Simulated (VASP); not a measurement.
# Si12AgO24 (a cell with a defect) in VASP: electric field gradients with PBE

Aim: the electric field gradients of Si12AgO24 (a cell with a defect) with PBE.

All numbers are computed with VASP 6.6.1; they aren't measurements. Logs are shortened: lines on timing, memory, paths and dates and some standing lists are left out, and cuts for length are marked.

## 1. The cell of the first run

The cell holds a defect, 37 atoms: a = 7.454 Å, b = 7.454 Å, c = 10.042 Å, α = 70.32°, β = 70.32°, γ = 71.37°.

## 2. Electric field gradients, PBE, collinear spin

INCAR reads:

```
PREC = Accurate
ENCUT = 520
EDIFF = 1E-8
ISMEAR = 0
SIGMA = 0.01
LREAL = F
LASPH = T
NELM = 200
ALGO = Normal
ISIF = 2
LWAVE = F
LCHARG = F
ISPIN = 2
MAGMOM = 0 0 0 0 0 0 0 0 0 0 0 0 0 0.02 0 0.02 0.01 0.01 0.01 0.01 0.01 0 0.01 0.01 0.01 0.01 0.01 0.02 0.01 0.03 0.02 0.02 0 0.02 0.03 0.01 0.07
LORBIT = 11
NUPDOWN = 1.0
LMAXMIX = 4
GGA = PE
LEFG = T
NBANDS = 130
GGA_COMPAT = F
```

KPOINTS reads:

```
Automatic mesh
0
Gamma
  1 1 1
  0.25 0.25 0.25
```

POSCAR reads:

```
Si12AgO24
1.0
   -2.5104095144      4.3481568267      5.5092742089
    5.0208190287      0.0000000000      5.5092742089
    5.0208190287      8.6963136534      0.0000000000
Si O Ag
12 24 1
Direct
    0.4049040000      0.9284293300      0.0357853300
    0.9049040000      0.4284293300      0.2857853300
    0.0000000000      0.0000000000      0.2617626700
    0.5000000000      0.5000000000      0.0117626700
    0.0950960000      0.5715706700      0.4524520000
    0.5950960000      0.0715706700      0.2024520000
    0.4049040000      0.9284293300      0.5357853300
    0.9049040000      0.4284293300      0.7857853300
    0.0000000000      0.0000000000      0.7617626700
    0.5000000000      0.5000000000      0.5117626700
    0.0950960000      0.5715706700      0.9524520000
    0.5950960000      0.0715706700      0.7024520000
    0.0622038000      0.4766467000      0.3409667000
    0.5622038000      0.9766467000      0.0909667000
    0.0640233200      0.8081605100      0.3886982900
    0.5640233200      0.3081605100      0.1386982900
    0.1820486300      0.0234685400      0.1161971300
    0.6820486300      0.5234685400      0.3661971300
    0.3179513700      0.4765314600      0.4689557200
    0.8179513700      0.9765314600      0.2189557200
    0.4359766800      0.6918394900      0.0747902100
    0.9359766800      0.1918394900      0.3247902100
    0.4377962000      0.0233533000      0.3603919500
    0.9377962000      0.5233533000      0.1103919500
    0.0622038000      0.4766467000      0.8409667000
    0.5622038000      0.9766467000      0.5909667000
    0.0640233200      0.8081605100      0.8886982900
    0.5640233200      0.3081605100      0.6386982900
    0.1820486300      0.0234685400      0.6161971300
    0.6820486300      0.5234685400      0.8661971300
    0.3179513700      0.4765314600      0.9689557200
    0.8179513700      0.9765314600      0.7189557200
    0.4359766800      0.6918394900      0.5747902100
    0.9359766800      0.1918394900      0.8247902100
    0.4377962000      0.0233533000      0.8603919500
    0.9377962000      0.5233533000      0.6103919500
    0.5904240000      0.2429100000      0.8785450000
```

Potentials or basis: VASP PAW PBE potentials, release 64 (Si, O, Ag).

Command:

```console
$ cat potpaw_PBE.64/Si/POTCAR potpaw_PBE.64/O/POTCAR potpaw_PBE.64/Ag/POTCAR > POTCAR
$ mpirun -np 1 vasp_std > vasp.out
```

OUTCAR:

```text
PREC = Accurate
   ENCUT = 520
   EDIFF = 1E-8
   ISMEAR = 0
   LREAL = F
   LASPH = T
   NELM = 200
   ISIF = 2
   ISPIN = 2
   LORBIT = 11
   NUPDOWN = 1.0
   GGA = PE

 ion  position               nearest neighbor table
   1  0.405  0.928  0.036-  35 1.63  17 1.63  21 1.63  14 1.63  37 2.83   4 3.12  12 3.12   3 3.12
                             6 3.12
   2  0.905  0.428  0.286-  24 1.63  18 1.63  22 1.63  13 1.63   3 3.12  11 3.12  10 3.12   5 3.12

   3  0.000  0.000  0.262-  15 1.63  22 1.63  20 1.63  17 1.63   2 3.12   5 3.12   6 3.12   1 3.12
[... 29 lines left out ...]
  23  0.438  0.023  0.360-   7 1.63   6 1.63
  24  0.938  0.523  0.110-   2 1.63  11 1.63
  25  0.062  0.477  0.841-  11 1.63   8 1.63
  26  0.562  0.977  0.591-  12 1.63   7 1.63
  27  0.064  0.808  0.889-   9 1.63  11 1.63
  28  0.564  0.308  0.639-  10 1.63  12 1.63  37 2.35
  29  0.182  0.023  0.616-   7 1.63   9 1.63
  30  0.682  0.523  0.866-   8 1.63   4 1.63  37 2.35
  31  0.318  0.477  0.969-  11 1.63   4 1.63  37 2.35
  32  0.818  0.977  0.719-  12 1.63   9 1.63  37 2.75
  33  0.436  0.692  0.575-  10 1.63   7 1.63
  34  0.936  0.192  0.825-   9 1.63   8 1.63  37 2.38
  35  0.438  0.023  0.860-   1 1.63  12 1.63  37 2.35
  36  0.938  0.523  0.610-   8 1.63   5 1.63
  37  0.590  0.243  0.879-  30 2.35  35 2.35  28 2.35  31 2.35  34 2.38  14 2.38   4 2.49  12 2.49
                            16 2.75  32 2.75   8 2.83   1 2.83   9 3.08   6 3.08

  LATTYP: Found a base centered monoclinic cell.
 ALAT       =    12.1085520585
 B/A-ratio  =     0.7181959999
 C/A-ratio  =     0.8293013078
 COS(beta)  =    -0.4146506539

  Lattice vectors:

 A1 = (   2.5104095144,  -4.3481568267,  -5.5092742089)
 A2 = (  -5.0208190287,   0.0000000000,  -5.5092742089)
 A3 = (   5.0208190287,   8.6963136534,   0.0000000000)

Analysis of symmetry for initial positions (statically):
=====================================================================
 Subroutine PRICEL returns:
 Original cell was already a primitive cell.

 Routine SETGRP: Setting up the symmetry group for a
 base centered monoclinic supercell.

 Subroutine GETGRP returns: Found  1 space group operations
 (whereof  1 operations were pure point group operations)
[... 486 lines left out ...]
     5.020819029  0.000000000  5.509274209     0.099585346 -0.057495626  0.090756056
     5.020819029  8.696313653  0.000000000     0.049792673  0.086243439 -0.045378028

 POSITION                                       TOTAL-FORCE (eV/Angst)
 -----------------------------------------------------------------------------------
      3.82467      2.07179      7.34570         0.191745      0.144579     -1.184205
      1.31426      6.41994      7.34570         0.006420      0.072090     -0.010767
      1.31426      2.27637      0.00000         0.112475      0.136270     -0.069758
      1.31426      2.27637      5.50927         1.212039      0.851291      0.347006
      4.90270      4.34816      3.67285        -0.068059     -0.119073      0.096606
     -0.11812      4.34816      3.67285         0.301277      0.888956      0.015802
[... 29 lines left out ...]
      3.33808      9.38584      8.04987         0.102915      0.113394     -0.159154
      4.14842     10.20736      4.59107         0.037783     -0.075598     -0.008260
 -----------------------------------------------------------------------------------
    total drift:                               -0.000187     -0.000965      0.000307

  FREE ENERGIE OF THE ION-ELECTRON SYSTEM (eV)
  ---------------------------------------------------
  free  energy   TOTEN  =      -281.2464562425 eV

  energy  without entropy=     -281.2464562425  energy(sigma->0) =     -281.24645624

 Electric field gradients (V/A^2)
---------------------------------------------------------------------
 ion       V_xx      V_yy      V_zz      V_xy      V_xz      V_yz
---------------------------------------------------------------------
   1      -5.187     6.532    -1.345    -5.089     0.390     0.008
   2      -2.769     4.689    -1.920    -6.250     0.213     0.013
   3      -2.757     4.367    -1.610     6.496    -1.235     0.415
   4      -6.592     6.787    -0.196     5.351    -5.236     0.285
   5       8.345    -6.586    -1.759     0.199    -0.679    -0.865
   6       7.941    -5.762    -2.179     1.105     1.747    -0.151
[... 29 lines left out ...]
  36     -21.192    20.190     1.002    39.424   -44.353   -53.397
  37      24.785    11.986   -36.771     8.763   -20.270   -11.578
---------------------------------------------------------------------

 Electric field gradients after diagonalization (V/A^2)
 (convention: |V_zz| > |V_xx| > |V_yy|)
----------------------------------------------------------------------
 ion       V_xx      V_yy      V_zz     asymmetry (V_yy - V_xx)/ V_zz
----------------------------------------------------------------------
   1      -7.111    -1.323     8.435       0.686
   2      -6.326    -1.912     8.238       0.536
   3      -6.910    -1.311     8.221       0.681
   4       8.943     1.925   -10.869       0.646
   5      -6.737    -1.658     8.395       0.605
   6      -5.875    -2.440     8.315       0.413
[... 29 lines left out ...]
  36     -55.928   -38.786    94.714       0.181
  37      36.646     7.553   -44.199       0.658
----------------------------------------------------------------------

           NMR quadrupolar parameters

 Cq : quadrupolar parameter    Cq=e*Q*V_zz/h
 eta: asymmetry parameters     (V_yy - V_xx)/ V_zz
 Q  : nuclear electric quadrupole moment in mb (millibarn)
----------------------------------------------------------------------
 ion       Cq(MHz)       eta       Q (mb)
----------------------------------------------------------------------
   1       0.020       0.686       1.000
   2       0.020       0.536       1.000
   3       0.020       0.681       1.000
   4      -0.026       0.646       1.000
   5       0.020       0.605       1.000
   6       0.020       0.413       1.000
[... 29 lines left out ...]
  36       0.229       0.181       1.000
  37      -0.107       0.658       1.000
----------------------------------------------------------------------

 total charge

# of ion       s       p       d       tot
------------------------------------------
    1        0.641   0.976   0.000   1.617
    2        0.638   0.975   0.000   1.613
    3        0.639   0.974   0.000   1.613
    4        0.643   0.986   0.000   1.629
    5        0.639   0.974   0.000   1.613
    6        0.640   0.974   0.000   1.614
[... 29 lines left out ...]
   36        1.551   3.683   0.000   5.234
   37        0.394   0.242   9.420  10.056
--------------------------------------------------
tot         45.377 100.334   9.420 155.131

 magnetization (x)

# of ion       s       p       d       tot
------------------------------------------
    1        0.005  -0.000   0.000   0.005
    2        0.003   0.000   0.000   0.003
    3        0.004   0.000   0.000   0.004
    4        0.006   0.001   0.000   0.007
    5        0.004   0.001   0.000   0.004
    6        0.004   0.000   0.000   0.004
[... 29 lines left out ...]
   36        0.005   0.001   0.000   0.006
   37        0.166   0.004  -0.004   0.167
--------------------------------------------------
tot          0.384   0.107  -0.004   0.487
```

OSZICAR:

```text
N       E                     dE             d eps       ncg     rms          rms(c)
DAV:   1     0.133793746376E+04    0.13379E+04   -0.10661E+05   528   0.145E+03
DAV:   2    -0.207435809096E+03   -0.15454E+04   -0.15110E+04   620   0.338E+02
[... 12 lines left out ...]
DAV:  15    -0.281246452353E+03   -0.14505E-04   -0.98441E-06   608   0.107E-02    0.780E-03
DAV:  16    -0.281246455826E+03   -0.34730E-05   -0.37973E-06   600   0.656E-03    0.342E-03
DAV:  17    -0.281246456181E+03   -0.35450E-06   -0.57613E-07   624   0.253E-03    0.152E-03
DAV:  18    -0.281246456234E+03   -0.52984E-07   -0.66081E-08   608   0.935E-04    0.777E-04
DAV:  19    -0.281246456251E+03   -0.16902E-07   -0.55260E-08   488   0.762E-04    0.282E-04
DAV:  20    -0.281246456242E+03    0.81673E-08   -0.74445E-09   448   0.342E-04
   1 F= -.28124646E+03 E0= -.28124646E+03  d E =-.192205E-17  mag=     1.0000
```

Run time: 6.1 min. Hardware: 1 thread of Intel Xeon (Emerald Rapids), shared host; peak memory 0.78 GiB.

Results:

```yaml
Free_energy: -281.2465 eV
Pressure: 5.3 GPa
Largest_force: 1.624 eV/Å
Net_moment: 1.00 μB per cell
Site_moments: Si +0.01, +0.00 (each value once); O +0.00, +0.02, +0.01, +0.03 (each value once); Ag +0.17 μB
Largest_electric_field_gradient_by_atom: Si +8.4, +8.2, -10.9, +8.3, +8.1, +8.6, -11.3 (each value once); O +93.9, +86.8, +94.7, +93.2, +94.6, +94.0, +94.3, +94.4, +94.2, +95.4, +93.7, +95.2, +88.6, +94.9, +87.8, +88.0, +92.7, +87.2, +87.6 (each value once); Ag -44.2 V/Å²
Valence_electrons_inside_the_program's_atomic_spheres: Si 1.62, 1.61, 1.63 (each value once); O 5.24, 5.23, 5.25 (each value once); Ag 10.06
```

Forces in eV/Å, atoms in the order of the input:
```
Si   0.192  0.145 -1.184
Si   0.006  0.072 -0.011
Si   0.112  0.136 -0.070
Si   1.212  0.851  0.347
Si  -0.068 -0.119  0.097
Si   0.301  0.889  0.016
Si   0.002 -0.102 -0.013
Si  -0.197 -0.120  1.216
Si  -0.862  0.079 -0.015
Si   0.101 -0.735  0.302
Si   0.575 -0.324 -0.312
Si  -1.394 -0.741 -0.383
O   -0.016  0.000 -0.002
O   -0.347  0.630 -0.584
O    0.009  0.002  0.009
O    0.398  0.480  0.047
O   -0.138 -0.058  0.163
O    0.052  0.016 -0.013
O   -0.026  0.089  0.003
O   -0.016 -0.136 -0.050
O   -0.068 -0.018  0.013
O   -0.008  0.003 -0.016
O   -0.046 -0.103  0.028
O   -0.060 -0.077  0.029
O   -0.091  0.032 -0.040
O    0.079  0.130  0.081
O    0.041  0.033  0.036
O   -0.194 -0.810  0.100
O    0.121 -0.006 -0.009
O    0.722 -0.074  1.411
O    0.797 -0.250 -0.095
O   -0.629 -0.087 -0.025
O   -0.039  0.117 -0.080
O   -0.387  0.636  0.579
O   -0.276 -0.619 -1.406
O    0.103  0.113 -0.159
Ag   0.038 -0.076 -0.008
```

Electric field gradients, principal values (V/Å²):
```
 atom    least   middle  greatest (by size)
 1 Si   -1.323   -7.111               8.435
 2 Si   -1.912   -6.326               8.238
 3 Si   -1.311   -6.910               8.221
 4 Si    1.925    8.943             -10.869
 5 Si   -1.658   -6.737               8.395
 6 Si   -2.440   -5.875               8.315
 7 Si   -1.648   -6.497               8.145
 8 Si   -1.216   -7.144               8.359
 9 Si   -2.273   -5.874               8.147
10 Si   -2.145   -6.296               8.441
11 Si   -2.456   -6.100               8.556
12 Si    2.012    9.329             -11.340
 13 O  -38.170  -55.722              93.891
 14 O  -35.816  -51.018              86.834
 15 O  -39.068  -55.650              94.718
 16 O  -37.901  -55.250              93.151
 17 O  -38.504  -56.067              94.571
 18 O  -37.372  -56.482              93.854
 19 O  -38.934  -55.095              94.030
 20 O  -39.345  -54.926              94.271
 21 O  -38.397  -56.047              94.445
 22 O  -38.122  -56.047              94.169
 23 O  -39.534  -55.878              95.412
 24 O  -37.709  -56.265              93.974
 25 O  -37.615  -56.059              93.674
 26 O  -38.766  -55.088              93.854
 27 O  -39.752  -55.426              95.178
 28 O  -26.628  -61.978              88.606
 29 O  -39.216  -55.703              94.919
 30 O  -37.079  -50.697              87.775
 31 O  -25.627  -62.376              88.003
 32 O  -37.048  -55.647              92.695
 33 O  -38.328  -56.301              94.629
 34 O  -35.846  -51.336              87.182
 35 O  -37.930  -49.702              87.632
 36 O  -38.786  -55.928              94.714
37 Ag    7.553   36.646             -44.199
```

Caveat: the k points lie up to 0.92 Å⁻¹ apart, too coarse for converged energies, forces and pressures; without QUAD_EFG the Cq values of the log hold for a quadrupole moment of 1 mb, not for the nuclei; the total moment is fixed, so each spin has its own Fermi level and the state may be an excited one.
